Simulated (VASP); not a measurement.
# GaCo (Pm-3m) in VASP: single point with PBE

Aim: the single point of GaCo with PBE.

Everything below comes from runs of VASP 6.6.1. Logs are shortened: lines on timing, memory, paths and dates and some standing lists are left out, and cuts for length are marked.

**1. The cell of the first run**

The structure is cubic, space group Pm-3m (No. 221). Conventional cell: a = 2.878 Å, b = 2.878 Å, c = 2.878 Å, α = 90.00°, β = 90.00°, γ = 90.00°. Within 3.3 Å of Co (site symmetry m-3m) lie 8 Ga at 2.49 Å and 6 Co at 2.88 Å. Ga (site symmetry m-3m) has 8 Co at 2.49 Å and 6 Ga at 2.88 Å within 3.3 Å.

**2. Single point, PBE, collinear spin**

The input, INCAR:

```
PREC = Accurate
ENCUT = 600
EDIFF = 1E-6
ISMEAR = 0
SIGMA = 0.1
LREAL = False
LASPH = True
NELM = 200
ALGO = Normal
ISIF = 2
LWAVE = False
LCHARG = False
ISPIN = 2
MAGMOM = 3 0 0 0
LORBIT = 11
LMAXMIX = 4
GGA = PE
NBANDS = 34
GGA_COMPAT = False
```

The input, KPOINTS:

```
regular mesh
0
Gamma
  7 7 9
```

The input, POSCAR:

```
GaCo
1.0
   -2.8780000000     -2.8780000000      0.0000000000
   -2.8780000000      2.8780000000      0.0000000000
    0.0000000000      0.0000000000     -2.8780000000
Co Ga
2 2
Direct
    0.0000000000      0.0000000000      0.0000000000
    0.5000000000      0.5000000000      0.0000000000
    0.0000000000      0.5000000000      0.5000000000
    0.5000000000      0.0000000000      0.5000000000
```

Potentials or basis: VASP PAW PBE potentials, release 64 (Co, Ga_d).

Started as:

```bash
cat potpaw_PBE.64/Co/POTCAR potpaw_PBE.64/Ga_d/POTCAR > POTCAR
mpirun -np 1 vasp_std > vasp.out
```

OUTCAR:

```text
PREC = Accurate
   ENCUT = 600
   EDIFF = 1E-6
   ISMEAR = 0
   LREAL = False
   LASPH = True
   NELM = 200
   ISIF = 2
   ISPIN = 2
   LORBIT = 11
   GGA = PE

 ion  position               nearest neighbor table
   1  0.000  0.000  0.000-   3 2.49   4 2.49   3 2.49   4 2.49   3 2.49   3 2.49   4 2.49   4 2.49
                             2 2.88   2 2.88   2 2.88   2 2.88
   2  0.500  0.500  0.000-   3 2.49   4 2.49   3 2.49   4 2.49   4 2.49   4 2.49   3 2.49   3 2.49
                             1 2.88   1 2.88   1 2.88   1 2.88
   3  0.000  0.500  0.500-   1 2.49   2 2.49   1 2.49   2 2.49   1 2.49   1 2.49   2 2.49   2 2.49
                             4 2.88   4 2.88   4 2.88   4 2.88
   4  0.500  0.000  0.500-   1 2.49   2 2.49   1 2.49   2 2.49   2 2.49   2 2.49   1 2.49   1 2.49
                             3 2.88   3 2.88   3 2.88   3 2.88

  LATTYP: Found a simple tetragonal cell.
 ALAT       =     4.0701066325
 C/A-ratio  =     0.7071067812

  Lattice vectors:

 A1 = (  -2.8780000000,  -2.8780000000,   0.0000000000)
 A2 = (  -2.8780000000,   2.8780000000,   0.0000000000)
 A3 = (   0.0000000000,   0.0000000000,  -2.8780000000)

Analysis of symmetry for initial positions (statically):
=====================================================================
 Subroutine PRICEL returns following result:

  LATTYP: Found a simple cubic cell.
 ALAT       =     2.8780000000

  Lattice vectors:

 A1 = (   0.0000000000,  -2.8780000000,   0.0000000000)
 A2 = (  -2.8780000000,   0.0000000000,   0.0000000000)
 A3 = (   0.0000000000,   0.0000000000,  -2.8780000000)

   2 primitive cells build up your supercell.

 Routine SETGRP: Setting up the symmetry group for a
 simple tetragonal supercell.

 Subroutine GETGRP returns: Found 16 space group operations
 (whereof 16 operations were pure point group operations)
 out of a pool of 16 trial point group operations.

The static configuration has the point symmetry D_4h.

Analysis of symmetry for dynamics (positions and initial velocities):
=====================================================================
 Subroutine PRICEL returns following result:

  LATTYP: Found a simple cubic cell.
 ALAT       =     2.8780000000

  Lattice vectors:

 A1 = (   0.0000000000,  -2.8780000000,   0.0000000000)
 A2 = (  -2.8780000000,   0.0000000000,   0.0000000000)
 A3 = (   0.0000000000,   0.0000000000,  -2.8780000000)

   2 primitive cells build up your supercell.

 Routine SETGRP: Setting up the symmetry group for a
 simple tetragonal supercell.

 Subroutine GETGRP returns: Found 16 space group operations
 (whereof 16 operations were pure point group operations)
 out of a pool of 16 trial point group operations.

The dynamic configuration has the point symmetry D_4h.

Analysis of structural, dynamic, and magnetic symmetry:
=====================================================================
 Subroutine PRICEL returns:
 Original cell was already a primitive cell.

 Routine SETGRP: Setting up the symmetry group for a
 simple tetragonal supercell.

 Subroutine GETGRP returns: Found 16 space group operations
 (whereof 16 operations were pure point group operations)
 out of a pool of 16 trial point group operations.

The overall configuration has the point symmetry D_4h.

 Subroutine INISYM returns: Found 16 space group operations
 (whereof 16 operations are pure point group operations),
 and found     1 'primitive' translations

----------------------------------------------------------------------------------------

                                     Primitive cell

  volume of cell :      47.6763

  direct lattice vectors                    reciprocal lattice vectors
    -2.878000000 -2.878000000  0.000000000    -0.173731758 -0.173731758  0.000000000
    -2.878000000  2.878000000  0.000000000    -0.173731758  0.173731758  0.000000000
     0.000000000  0.000000000 -2.878000000     0.000000000  0.000000000 -0.347463516
[... 36 lines left out ...]
     0.000000000  0.000000000  0.000000000

 Subroutine IBZKPT returns following result:
 ===========================================

 Found     50 irreducible k-points:

 Following reciprocal coordinates:
            Coordinates               Weight
  0.000000  0.000000  0.000000      1.000000
  0.142857  0.000000  0.000000      4.000000
  0.285714  0.000000  0.000000      4.000000
  0.428571  0.000000  0.000000      4.000000
  0.142857  0.142857  0.000000      4.000000
  0.285714  0.142857  0.000000      8.000000
[... 16 lines left out ...]
  0.285714  0.000000  0.222222      8.000000
  0.428571  0.000000  0.222222      8.000000
 [... further k-points ...]
   k-points           NKPTS =     50   k-points in BZ     NKDIM =     50   number of bands    NBANDS=     34
   number of dos      NEDOS =    301   number of ions     NIONS =      4
   total plane-waves  NPLWV =  31104
   dimension x,y,z NGX =    36 NGY =   36 NGZ =   24
   dimension x,y,z NGXF=    72 NGYF=   72 NGZF=   48
   ions per type =               2   2
   NGX,Y,Z   is equivalent  to a cutoff of  14.70, 14.70, 13.86 a.u.
   NGXF,Y,Z  is equivalent  to a cutoff of  29.41, 29.41, 27.73 a.u.
 SYSTEM =  unknown system
   PREC   = accura    normal or accurate (medium, high low for compatibility)
   ISTART =      0    job   : 0-new  1-cont  2-samecut
   ICHARG =      2    charge: 1-file 2-atom 10-const
   ISPIN  =      2    spin polarized calculation?
   LNONCOLLINEAR =      F non collinear calculations
   LSORBIT =      F    spin-orbit coupling
   LASPH  =      T    aspherical Exc in radial PAW
   ENCUT  =  600.0 eV  44.10 Ry    6.64 a.u.   8.13  8.13  5.75*2*pi/ulx,y,z
   NELM   =    200;   NELMIN=  2; NELMDL= -5     # of ELM steps
   EDIFF  = 0.1E-05   stopping-criterion for ELM
   LREAL  =      F    real-space projection
   EDIFFG = 0.1E-04   stopping-criterion for IOM
   NSW    =      0    number of steps for IOM
   IBRION =     -1    ionic relax: 0-MD 1-quasi-New 2-CG
   NFREE  =      0    steps in history (QN), initial steepest desc. (CG)
   ISIF   =      2    stress and relaxation
   ISYM   =      2    0-nonsym 1-usesym 2-fastsym
   POTIM  = 0.5000    time-step for ionic-motion
   TEBEG  =    0.0;   TEEND  =   0.0 temperature during run
   PSTRESS=    0.0 pullay stress
   NELECT =      44.0000    total number of electrons
   NUPDOWN=      -1.0000    fix difference up-down
   EMIN   =  10.00;   EMAX   =-10.00  energy-range for DOS
   EFERMI =   0.00;   METHOD = LEGACY
   ISMEAR =     0;   SIGMA  =   0.10  broadening in eV -4-tet -1-fermi 0-gaus
   EFERMI_NEDOS =   21; number of points for ismear=-14 and -15
   IALGO  =     38    algorithm
   IMIX   =      4    mixing-type and parameters
     AMIX     =   0.40;   BMIX     =  1.00
     AMIX_MAG =   1.60;   BMIX_MAG =  1.00
  volume/ion in A,a.u.               =      11.92        80.43
  Fermi-wavevector in a.u.,A,eV,Ry     =   1.593890  3.012015 34.565389  2.540484
  Thomas-Fermi vector in A             =   2.692049
   LORBIT       =     11    0 simple, 1 ext, 2 COOP (PROOUT), +10 PAW based schemes
   GGA     = PE    functional components
   LHFCALC =     F    Hartree Fock is set to
   AEXX    =    0.0000 exact exchange contribution
   IVDW    =     0    specifies the selected vdW correction
   LEPSILON=     F    determine dielectric tensor
   LRPA    =     F    only Hartree local field effects (RPA)
 spin polarized calculation
 Gauss-broadening in eV      SIGMA  =   0.10
  energy-cutoff  :      600.00
  volume of cell :       47.68
 maximum number of plane-waves:      1624
 NGX is ok and might be reduce to    36

 number of electron      44.0000030 magnetization       0.1469656

 Free energy of the ion-electron system (eV)
  ---------------------------------------------------
  ext. energy  EPLUGINS =         0.00000000
  ---------------------------------------------------
  free energy    TOTEN  =       -20.96004765 eV

  energy without entropy =      -20.94699980  energy(sigma->0) =      -20.95352372

 E-fermi :   9.8119     XC(G=0): -13.1892

 val. band max:        9.8015126985   @ k =   0.2857   0.2857   0.0000
 cond. band min:       9.8150542047   @ k =   0.4286   0.4286   0.3333
 fundamental gap:      0.0135415062
 Fermi energy:         9.8119377812

 spin component 1

 k-point     1 :       0.0000    0.0000    0.0000
  band No.  band energies     occupation
      1      -5.3892      1.00000
      2      -5.3885      1.00000
      3      -5.3750      1.00000
      4      -5.2420      1.00000
      5      -5.1553      1.00000
      6      -5.1553      1.00000
[... 877 lines left out ...]
     33      23.0862      0.00000
     34      23.3531      0.00000

 [... further k-points ...]

 spin component 2

 k-point     1 :       0.0000    0.0000    0.0000
  band No.  band energies     occupation
      1      -5.3905      1.00000
      2      -5.3897      1.00000
      3      -5.3764      1.00000
      4      -5.2433      1.00000
      5      -5.1566      1.00000
      6      -5.1566      1.00000
[... 877 lines left out ...]
     33      23.0897      0.00000
     34      23.3576      0.00000

 [... further k-points ...]

------------------------ aborting loop because EDIFF is reached ----------------------------------------

  FORCE on cell =-STRESS in cart. coord.  units (eV):
  Direction    XX          YY          ZZ          XY          YZ          ZX
  --------------------------------------------------------------------------------------
  -------------------------------------------------------------------------------------
  Total        0.2812508      0.2812508      0.2627340      0.0000000     -0.0000000      0.0000000
  in kB        9.4515254      9.4515254      8.8292650      0.0000000     -0.0000000      0.0000000
  external PRESSURE =       9.2441053 kB  Pullay stress =       0.0000000 kB

 VOLUME and BASIS-vectors are now :
 -----------------------------------------------------------------------------
  energy-cutoff  :      600.00
  volume of cell :       47.68
      direct lattice vectors                 reciprocal lattice vectors
    -2.878000000 -2.878000000  0.000000000    -0.173731758 -0.173731758  0.000000000
    -2.878000000  2.878000000  0.000000000    -0.173731758  0.173731758  0.000000000
     0.000000000  0.000000000 -2.878000000     0.000000000  0.000000000 -0.347463516

 POSITION                                       TOTAL-FORCE (eV/Angst)
 -----------------------------------------------------------------------------------
      0.00000      0.00000      0.00000         0.000000     -0.000000      0.000000
     -2.87800      0.00000      0.00000         0.000000     -0.000000      0.000000
     -1.43900      1.43900     -1.43900         0.000000     -0.000000      0.000000
     -1.43900     -1.43900     -1.43900        -0.000000      0.000000      0.000000
 -----------------------------------------------------------------------------------
    total drift:                               -0.000000      0.000000     -0.000000

  FREE ENERGIE OF THE ION-ELECTRON SYSTEM (eV)
  ---------------------------------------------------
  free  energy   TOTEN  =       -20.9600476455 eV

  energy  without entropy=      -20.9469998015  energy(sigma->0) =      -20.95352372

 total charge

# of ion       s       p       d       tot
------------------------------------------
    1        0.387   0.452   7.513   8.353
    2        0.387   0.452   7.515   8.354
    3        0.847   0.888  10.052  11.786
    4        0.847   0.888  10.052  11.786
--------------------------------------------------
tot          2.469   2.680  35.131  40.280

 magnetization (x)

# of ion       s       p       d       tot
------------------------------------------
    1        0.002  -0.001   0.225   0.225
    2       -0.001  -0.001  -0.061  -0.063
    3       -0.001  -0.002  -0.002  -0.004
    4       -0.001  -0.002  -0.002  -0.004
--------------------------------------------------
tot         -0.001  -0.006   0.161   0.154
```

Wall time 2.2 min (1 thread of Intel Xeon 8481C, shared host); peak memory 0.3 GiB.

Results:

* Free energy: -20.9600 eV
* Pressure: 0.9 GPa
* Net moment: 0.15 μB per cell
* Site moments: Co +0.23, -0.06; Ga -0.00 μB
* Valence electrons inside the program's atomic spheres: Co 8.35; Ga 11.79
